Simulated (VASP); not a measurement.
The system is NaI.

```
CELL_PARAMETERS angstrom
0.00000 3.22972 3.22972
3.22972 0.00000 3.22972
3.22972 3.22972 0.00000
ATOMIC_POSITIONS crystal
Na 0.00000 0.00000 0.00000
I 0.50000 0.50000 0.50000
```

Base run:

- Program: VASP 6.6.1
- Functional: PBE
- Potentials or basis: VASP PAW PBE potentials, release 64 (Na_pv, I)
- Cutoff: 520 eV
- k mesh: 8 × 8 × 8
- Occupations: fermi-dirac, width 0.02 eV
- Spin: no spin polarisation

Its results: band gap on the k mesh 3.66 eV; pressure 0.6 GPa.

Problem. The run is repeated on the same cell with these changes: functional from PBE to r2SCAN; occupations from fermi-dirac, width 0.02 eV to gaussian, width 0.01 eV. What comes out?

Solution. Band gap on the k mesh 4.46 eV; pressure -0.1 GPa.

Caveats: spin-orbit coupling is left out, which moves the levels of the heavy elements; the PAW data sets were made with another functional, which shifts forces and pressure a little (at least some runs).

Wall times with 2 atoms in the input: PBE single point, 36 s; r2SCAN single point, 2.8 min. They ran on one MPI rank of Intel Xeon 8259CL. Launch command: `mpirun -np 1 vasp_std > vasp.out`. Each time covers all that its run computed. The hosts were shared with other jobs, which can slow a run.
